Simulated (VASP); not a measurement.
# PrCuAs2 (P-3m1) in VASP: further runs, part 2 of 2

VASP 6.6.1.

## 3. Single point, PBE

This run uses another cell than the first one, of 21.57 Å³/atom.

Contents of INCAR:

```
SYSTEM = PrCuAs2
ALGO = Normal
EDIFF = 1E-6
ENCUT = 600
GGA = PE
GGA_COMPAT = .False.
ISIF = 2
ISMEAR = 0
LASPH = .True.
LCHARG = .True.
LELF = .True.
LMAXMIX = 6
LREAL = .False.
LVHAR = .True.
LWAVE = .False.
NBANDS = 24
NELM = 200
PREC = Accurate
SIGMA = 0.1
```

Contents of KPOINTS:

```
k-points
0
Gamma
  6 6 4
  0 0 0
```

Contents of POSCAR:

```
PrCuAs2
1.0
    3.8992176845     -0.0000000027      0.0000000000
   -1.9496088399      3.3768215710      0.0000000000
    0.0000000000      0.0000000000      6.5516827712
Pr Cu As
1 1 2
Direct
    0.0000000000      0.0000000000      0.5000000000
    0.0000000000      0.0000000000      0.0000000000
    0.3333333333      0.6666666667      0.1892589223
    0.6666666667      0.3333333333      0.8107410777
```

Potentials or basis: VASP PAW PBE potentials, release 64 (Pr_3, Cu, As), 4f in core.

Launch:

```bash
$ cat potpaw_PBE.64/Pr_3/POTCAR potpaw_PBE.64/Cu/POTCAR potpaw_PBE.64/As/POTCAR > POTCAR
$ mpirun -np 1 vasp_std > vasp.out
```

OUTCAR:

```text
SYSTEM = PrCuAs2
   EDIFF = 1E-6
   ENCUT = 600
   GGA = PE
   ISIF = 2
   ISMEAR = 0
   LASPH = .True.
   LREAL = .False.
   NELM = 200
   PREC = Accurate

 ion  position               nearest neighbor table
   1  0.000  0.000  0.500-   3 3.04   4 3.04   3 3.04   4 3.04   4 3.04   3 3.04   2 3.28   2 3.28

   2  0.000  0.000  0.000-   3 2.57   4 2.57   3 2.57   4 2.57   4 2.57   3 2.57   1 3.28   1 3.28

   3  0.333  0.667  0.189-   2 2.57   2 2.57   2 2.57   1 3.04   1 3.04   1 3.04
   4  0.667  0.333  0.811-   2 2.57   2 2.57   2 2.57   1 3.04   1 3.04   1 3.04

  LATTYP: Found a hexagonal cell.
 ALAT       =     3.8992176845
 C/A-ratio  =     1.6802557080

  Lattice vectors:

 A1 = (   3.8992176845,  -0.0000000027,   0.0000000000)
 A2 = (  -1.9496088399,   3.3768215710,   0.0000000000)
 A3 = (   0.0000000000,   0.0000000000,   6.5516827712)

Analysis of symmetry for initial positions (statically):
=====================================================================
 Subroutine PRICEL returns:
 Original cell was already a primitive cell.

 Routine SETGRP: Setting up the symmetry group for a
[... 171 lines left out ...]

 E-fermi :   4.7363     XC(G=0): -10.4408

 val. band max:        4.7230103343   @ k =   0.1667   0.0000   0.5000
 cond. band min:       4.7499094838   @ k =   0.3333   0.1667   0.0000
 fundamental gap:      0.0268991495
 Fermi energy:         4.7363001628

 k-point     1 :       0.0000    0.0000    0.0000
  band No.  band energies     occupation
      1     -31.1051      2.00000
      2     -13.3197      2.00000
      3     -12.8670      2.00000
      4     -12.8670      2.00000
      5      -7.2439      2.00000
      6      -4.7288      2.00000
[... 637 lines left out ...]
     23      11.6630      0.00000
     24      13.1535      0.00000

------------------------ aborting loop because EDIFF is reached ----------------------------------------

  FORCE on cell =-STRESS in cart. coord.  units (eV):
  Direction    XX          YY          ZZ          XY          YZ          ZX
  --------------------------------------------------------------------------------------
  -------------------------------------------------------------------------------------
  Total        0.1778846      0.1778846      0.3608719      0.0000000     -0.0000000      0.0000000
  in kB        3.3037755      3.3037755      6.7023214      0.0000000     -0.0000000      0.0000000
  external PRESSURE =       4.4366241 kB  Pullay stress =       0.0000000 kB

 VOLUME and BASIS-vectors are now :
 -----------------------------------------------------------------------------
  energy-cutoff  :      600.00
  volume of cell :       86.27
      direct lattice vectors                 reciprocal lattice vectors
     3.899217684 -0.000000003  0.000000000     0.256461701  0.148068232  0.000000000
    -1.949608840  3.376821571  0.000000000     0.000000000  0.296136464  0.000000000
     0.000000000  0.000000000  6.551682771     0.000000000  0.000000000  0.152632543

 POSITION                                       TOTAL-FORCE (eV/Angst)
 -----------------------------------------------------------------------------------
      0.00000      0.00000      3.27584        -0.000000     -0.000000      0.000000
      0.00000      0.00000      0.00000        -0.000000     -0.000000      0.000000
      0.00000      2.25121      1.23996         0.000000      0.000000     -0.009983
      1.94961      1.12561      5.31172        -0.000000     -0.000000      0.009983
 -----------------------------------------------------------------------------------
    total drift:                                0.000000     -0.000000      0.000000

  FREE ENERGIE OF THE ION-ELECTRON SYSTEM (eV)
  ---------------------------------------------------
  free  energy   TOTEN  =       -19.6643456775 eV

  energy  without entropy=      -19.6481467361  energy(sigma->0) =      -19.65624621
```

OSZICAR:

```text
N       E                     dE             d eps       ncg     rms          rms(c)
DAV:   1     0.243222555406E+03    0.24322E+03   -0.15102E+04  1152   0.154E+03
DAV:   2    -0.386442140379E+01   -0.24709E+03   -0.23301E+03  1208   0.339E+02
DAV:   3    -0.228227403080E+02   -0.18958E+02   -0.17826E+02  1888   0.912E+01
DAV:   4    -0.237043436505E+02   -0.88160E+00   -0.87369E+00  1664   0.146E+01
DAV:   5    -0.237327871139E+02   -0.28443E-01   -0.28429E-01  1616   0.239E+00    0.229E+01
DAV:   6    -0.369176474360E+02   -0.13185E+02   -0.11324E+02  1392   0.293E+02    0.204E+01
DAV:   7    -0.222325962419E+02    0.14685E+02   -0.32930E+01  1320   0.866E+01    0.975E+00
DAV:   8    -0.196135698544E+02    0.26190E+01   -0.10431E+01  1360   0.644E+01    0.244E+00
DAV:   9    -0.197490927719E+02   -0.13552E+00   -0.16690E+00  1696   0.264E+01    0.230E+00
DAV:  10    -0.196688619429E+02    0.80231E-01   -0.45182E-01  1496   0.187E+01    0.741E-01
DAV:  11    -0.196722014597E+02   -0.33395E-02   -0.10289E-01  1536   0.939E+00    0.736E-01
DAV:  12    -0.196650154168E+02    0.71860E-02   -0.17081E-02  1704   0.312E+00    0.250E-01
DAV:  13    -0.196643006657E+02    0.71475E-03   -0.61137E-03  1816   0.174E+00    0.613E-02
DAV:  14    -0.196643717729E+02   -0.71107E-04   -0.10956E-03  1536   0.240E-01    0.429E-02
DAV:  15    -0.196643481618E+02    0.23611E-04   -0.53550E-05  1800   0.161E-01    0.164E-02
DAV:  16    -0.196643457159E+02    0.24459E-05   -0.17845E-05  1872   0.718E-02    0.634E-03
DAV:  17    -0.196643456775E+02    0.38398E-07   -0.20091E-06   944   0.166E-02
   1 F= -.19664346E+02 E0= -.19656246E+02  d E =-.161989E-01
```

Wall time 48 s (1 thread of Intel Xeon Platinum 8488C (Sapphire Rapids), shared host); peak memory 0.27 GiB.

Results:

- Free energy: -19.6643 eV
- Pressure: 0.4 GPa
- Largest force: 0.010 eV/Å
- Band gap on the k mesh: zero (bands 16 and 17 overlap by 1.78 eV)

Forces in eV/Å, atoms in the order of the input:
```
Pr   0.000  0.000  0.000
Cu   0.000  0.000  0.000
As   0.000  0.000 -0.010
As   0.000  0.000  0.010
```

Levels at points of the mesh, in eV from the Fermi level:
```tsv
k point	band 12	band 13	band 14	band 15	band 16	band 17	band 18	band 19	band 20	band 21
(0.00, 0.00, 0.00)	-2.93	-0.07	-0.07	0.67	0.67	1.05	1.62	2.75	2.75	3.76
(0.50, 0.00, 0.00)	-2.89	-2.75	-1.47	-1.15	-0.99	0.02	0.73	4.16	4.78	5.18
(0.00, 0.00, 0.50)	-2.12	-1.99	-0.62	-0.62	1.28	1.28	1.77	2.22	2.22	4.88
(0.50, 0.00, 0.50)	-2.89	-2.61	-2.21	-2.10	0.17	1.02	1.37	3.00	3.93	4.45
```

Caveat: spin-orbit coupling is left out, which moves the levels of the heavy elements; the 4f electrons are frozen in the core, so they carry no moment and show no levels. Spin polarisation is off, so any magnetic state and its effect on volume and gap are missing.

## 4. Relaxation of cell and atoms, PBE

Contents of INCAR:

```
  PREC = Accurate
  ENCUT = 600
  EDIFF = 1E-7
  ISMEAR = 0
  SIGMA = 0.1
  LREAL = F
  LASPH = T
  NELM = 200
  ALGO = Normal
  ISIF = 3
  LWAVE = F
  LCHARG = F
  GGA = PE
  IBRION = 2
  NSW = 90
  EDIFFG = -0.04
  GGA_COMPAT = F
  NELMIN = 4
  LMAXMIX = 6
```

Contents of KPOINTS:

```
regular mesh
0
Gamma
  6 6 4
```

Contents of POSCAR:

```
PrCuAs2
1.0
    4.1358001700      0.0000000000      0.0000000000
   -2.0679000800      3.5817080100      0.0000000000
    0.0000000000      0.0000000000      5.7992888900
Pr Cu As
1 1 2
Direct
    0.0000000000      0.0000000000      0.5000000000
    0.0000000000      0.0000000000      0.0000000000
    0.3333333300      0.6666666700      0.2493190000
    0.6666666700      0.3333333300      0.7506810000
```

Potentials or basis: VASP PAW PBE potentials, release 64 (Pr_3, Cu, As), 4f in core.

Launch:

```bash
$ cat potpaw_PBE.64/Pr_3/POTCAR potpaw_PBE.64/Cu/POTCAR potpaw_PBE.64/As/POTCAR > POTCAR
$ mpirun -np 1 vasp_std > vasp.out
```

OUTCAR:

```text
PREC = Accurate
   ENCUT = 600
   EDIFF = 1E-7
   ISMEAR = 0
   LREAL = F
   LASPH = T
   NELM = 200
   ISIF = 3
   GGA = PE
   IBRION = 2
   NSW = 90
   EDIFFG = -0.04
   NELMIN = 4

 ion  position               nearest neighbor table
   1  0.000  0.000  0.500-   3 2.80   4 2.80   3 2.80   4 2.80   4 2.80   3 2.80   2 2.90   2 2.90

   2  0.000  0.000  0.000-   3 2.79   4 2.79   3 2.79   4 2.79   4 2.79   3 2.79   1 2.90   1 2.90

   3  0.333  0.667  0.249-   2 2.79   2 2.79   2 2.79   1 2.80   1 2.80   1 2.80
   4  0.667  0.333  0.751-   2 2.79   2 2.79   2 2.79   1 2.80   1 2.80   1 2.80

  LATTYP: Found a hexagonal cell.
 ALAT       =     4.1358001700
 C/A-ratio  =     1.4022168992

  Lattice vectors:

 A1 = (   4.1358001700,   0.0000000000,   0.0000000000)
 A2 = (  -2.0679000800,   3.5817080100,   0.0000000000)
 A3 = (   0.0000000000,   0.0000000000,   5.7992888900)

Analysis of symmetry for initial positions (statically):
=====================================================================
 Subroutine PRICEL returns:
 Original cell was already a primitive cell.

 Routine SETGRP: Setting up the symmetry group for a
 hexagonal supercell.

 Subroutine GETGRP returns: Found 12 space group operations
 (whereof 12 operations were pure point group operations)
 out of a pool of 24 trial point group operations.

The static configuration has the point symmetry D_3d.

Analysis of symmetry for dynamics (positions and initial velocities):
=====================================================================
 Subroutine PRICEL returns:
 Original cell was already a primitive cell.

 Routine SETGRP: Setting up the symmetry group for a
 hexagonal supercell.

 Subroutine GETGRP returns: Found 12 space group operations
 (whereof 12 operations were pure point group operations)
 out of a pool of 24 trial point group operations.

The dynamic configuration has the point symmetry D_3d.
[... 112 lines left out ...]
   PSTRESS=    0.0 pullay stress
   NELECT =      32.0000    total number of electrons
   NUPDOWN=      -1.0000    fix difference up-down
   EMIN   =  10.00;   EMAX   =-10.00  energy-range for DOS
   EFERMI =   0.00;   METHOD = LEGACY
   ISMEAR =     0;   SIGMA  =   0.10  broadening in eV -4-tet -1-fermi 0-gaus
   EFERMI_NEDOS =   21; number of points for ismear=-14 and -15
   IALGO  =     38    algorithm
   IMIX   =      4    mixing-type and parameters
     AMIX     =   0.40;   BMIX     =  1.00
     AMIX_MAG =   1.60;   BMIX_MAG =  1.00
  volume/ion in A,a.u.               =      21.48       144.93
  Fermi-wavevector in a.u.,A,eV,Ry     =   1.177922  2.225951 18.878098  1.387501
  Thomas-Fermi vector in A             =   2.314260
   LORBIT       =      0    0 simple, 1 ext, 2 COOP (PROOUT), +10 PAW based schemes
   GGA     = PE    functional components
   LHFCALC =     F    Hartree Fock is set to
   AEXX    =    0.0000 exact exchange contribution
   IVDW    =     0    specifies the selected vdW correction
   LEPSILON=     F    determine dielectric tensor
   LRPA    =     F    only Hartree local field effects (RPA)
 conjugate gradient relaxation of ions
 non-spin polarized calculation
 Gauss-broadening in eV      SIGMA  =   0.10
  energy-cutoff  :      600.00
  volume of cell :       85.91
 maximum number of plane-waves:      2898
 NGX is ok and might be reduce to    36

--------------------------------------- Ionic step        1  -------------------------------------------

 number of electron      31.9999994 magnetization

 Free energy of the ion-electron system (eV)
  ---------------------------------------------------
  ext. energy  EPLUGINS =         0.00000000
  ---------------------------------------------------
  free energy    TOTEN  =       -18.40864473 eV

  energy without entropy =      -18.39328942  energy(sigma->0) =      -18.40096707

------------------------ aborting loop because EDIFF is reached ----------------------------------------

  FORCE on cell =-STRESS in cart. coord.  units (eV):
  Direction    XX          YY          ZZ          XY          YZ          ZX
  --------------------------------------------------------------------------------------
  -------------------------------------------------------------------------------------
  Total        3.7203432      3.7203432      7.6141783      0.0000000      0.0000000      0.0000000
  in kB       69.3855636     69.3855635    142.0068047      0.0000001      0.0000000      0.0000000
  external PRESSURE =      93.5926439 kB  Pullay stress =       0.0000000 kB
[... 1216 lines left out ...]
     19       6.7184      0.00000
     20       6.7184      0.00000

[... ionic steps 4 to 8 ...]

--------------------------------------- Ionic step        9  -------------------------------------------

 number of electron      31.9999996 magnetization

------------------------ aborting loop because EDIFF is reached ----------------------------------------
[... 71 lines left out ...]
--------------------------------------- Ionic step       11  -------------------------------------------

 number of electron      31.9999995 magnetization

 Free energy of the ion-electron system (eV)
  ---------------------------------------------------
  ext. energy  EPLUGINS =         0.00000000
  ---------------------------------------------------
  free energy    TOTEN  =       -19.66492475 eV

  energy without entropy =      -19.64872300  energy(sigma->0) =      -19.65682387

 E-fermi :   4.6815     XC(G=0): -10.4144

 val. band max:        4.6688712820   @ k =   0.1667   0.0000   0.5000
 cond. band min:       4.6938025002   @ k =   0.3333   0.1667   0.0000
 fundamental gap:      0.0249312182
 Fermi energy:         4.6815009739
[... 581 lines left out ...]
  FREE ENERGIE OF THE ION-ELECTRON SYSTEM (eV)
  ---------------------------------------------------
  free  energy   TOTEN  =       -19.6649247469 eV

  energy  without entropy=      -19.6487229999  energy(sigma->0) =      -19.65682387

 reached required accuracy - stopping structural energy minimisation
```

OSZICAR:

```text
N       E                     dE             d eps       ncg     rms          rms(c)
DAV:   1     0.271867013403E+03    0.27187E+03   -0.15573E+04   960   0.185E+03
DAV:   2     0.404229266586E+01   -0.26782E+03   -0.25822E+03   976   0.400E+02
DAV:   3    -0.208236790037E+02   -0.24866E+02   -0.22889E+02  1608   0.119E+02
[... 158 lines left out ...]
DAV:   5    -0.196649208039E+02    0.93055E-04   -0.37264E-04  1480   0.410E-01    0.424E-02
DAV:   6    -0.196649274023E+02   -0.65984E-05   -0.42102E-05  1140   0.463E-02    0.296E-02
DAV:   7    -0.196649238229E+02    0.35794E-05   -0.31436E-05  1628   0.162E-01    0.341E-03
DAV:   8    -0.196649245634E+02   -0.74050E-06   -0.56283E-06  1252   0.155E-02    0.239E-03
DAV:   9    -0.196649248014E+02   -0.23803E-06   -0.19659E-07   768   0.107E-02    0.139E-03
DAV:  10    -0.196649247469E+02    0.54478E-07   -0.10905E-07   612   0.999E-03
  11 F= -.19664925E+02 E0= -.19656824E+02  d E =-.229592E-02
```

CONTCAR:

```text
PrCuAs2
   1.00000000000000
     3.9059934300950769   -0.0000000003984230   -0.0000000000000000
    -1.9529967106704091    3.3826895359057731    0.0000000000000000
    -0.0000000000000001    0.0000000000000000    6.5669120596459170
  Pr              Cu              As
     1     1     2
Direct
     0.0000000000000000    0.0000000000000000    0.5000000000000000
     0.0000000000000000    0.0000000000000000    0.0000000000000000
     0.3333333300000021    0.6666666699999979    0.1895758425930397
     0.6666666699999979    0.3333333300000021    0.8104241574069603

  0.00000000E+00  0.00000000E+00  0.00000000E+00
  0.00000000E+00  0.00000000E+00  0.00000000E+00
  0.00000000E+00  0.00000000E+00  0.00000000E+00
  0.00000000E+00  0.00000000E+00  0.00000000E+00
```

It took 6.1 min on 1 thread of Intel Xeon Platinum 8488C (Sapphire Rapids), shared host; peak memory 0.28 GiB.

Results:

| Quantity | Value |
| --- | --- |
| Free energy | -19.6649 eV |
| Relaxed volume | 21.69 Å³/atom |
| Relaxed cell | a = 3.906 Å, b = 3.906 Å, c = 6.567 Å, α = 90.00°, β = 90.00°, γ = 120.00° |
| Space group after relaxing (to 0.1 Å) | P-3m1 (No. 164) |
| Energy gained by relaxing | 314.1 meV/atom |
| Ionic steps | 11 |
| Pressure after relaxing | 0.0 GPa |
| Largest force after relaxing | 0.019 eV/Å |
| Band gap on the k mesh | zero (bands 16 and 17 overlap by 1.77 eV) |

Forces in eV/Å, atoms in the order of the input:
```
Pr   0.000  0.000  0.000
Cu   0.000  0.000  0.000
As   0.000  0.000 -0.019
As   0.000  0.000  0.019
```

Stress tensor (GPa, compression positive):
```
-0.04  0.00  0.00
 0.00 -0.04  0.00
 0.00  0.00  0.10
```

The path:
| step | energy change (eV) | largest force (eV/Å) | pressure (GPa) | volume (Å³) |
| --- | --- | --- | --- | --- |
| 1 | 0.0000 | 2.3651 | 9.36 | 85.91 |
| 2 | -0.5491 | 0.7391 | -5.18 | 102.40 |
| 3 | -0.5857 | 1.0141 | -3.04 | 98.71 |
| 4 | -0.8509 | 0.8717 | -2.80 | 95.69 |
| 5 | -1.2407 | 0.0798 | 0.03 | 86.32 |
| 6 | -1.2438 | 0.2222 | -0.65 | 87.49 |
| 7 | -1.2449 | 0.1762 | -0.47 | 87.12 |
| 8 | -1.2535 | 0.0738 | 0.83 | 85.83 |
| 9 | -1.2540 | 0.0938 | 0.60 | 86.06 |
| 10 | -1.2558 | 0.0161 | -0.28 | 87.10 |
| 11 | -1.2563 | 0.0190 | 0.01 | 86.77 |

Final structure:
```
Pr Cu As
1.0
     3.90599    0.00000    0.00000
    -1.95300    3.38269    0.00000
     0.00000    0.00000    6.56691
Pr Cu As
1 1 2
Cartesian
  0.0000 0.0000 3.2835
  0.0000 0.0000 0.0000
  0.0000 2.2551 1.2449
  1.9530 1.1276 5.3220
```

Caveat: spin-orbit coupling is left out, which moves the levels of the heavy elements; the 4f electrons are frozen in the core, so they carry no moment and show no levels.

## 5. Summary

```csv
task,cell,gap on the mesh (eV),pressure (GPa),largest force (eV/Å)
single point,"a = 4.136, b = 4.136, c = 5.799 Å, angles 90.0, 90.0, 120.0°, 4 atoms, atomic positions A",none,9.3,2.37
single point,"a = 3.899, b = 3.899, c = 6.552 Å, angles 90.0, 90.0, 120.0°, 4 atoms, atomic positions B",none,0.4,0.01
relaxation of cell and atoms,"relaxed from a = 4.136, b = 4.136, c = 5.799 Å, angles 90.0, 90.0, 120.0°, 4 atoms, atomic positions A",none,0.0,0.02
```

Alike in all rows: level PBE; potentials or basis VASP PAW PBE potentials, release 64 (Pr_3, Cu, As), 4f in core; no spin polarisation; k mesh 6 × 6 × 4; cutoff (eV) 600; smearing gaussian 0.1 eV.

Caveats: spin-orbit coupling is left out, which moves the levels of the heavy elements; the 4f electrons are frozen in the core, so they carry no moment and show no levels; the stress differs along the axes, from 7 to 14 GPa (at least some runs); forces of over 1 eV/Å act on the atoms, so gaps and moduli don't describe the material at rest (at least some runs).

Absolute energies hang on the potentials; compare differences alone.

The gap in the log of VASP goes by the Fermi energy; the results here count the filled bands.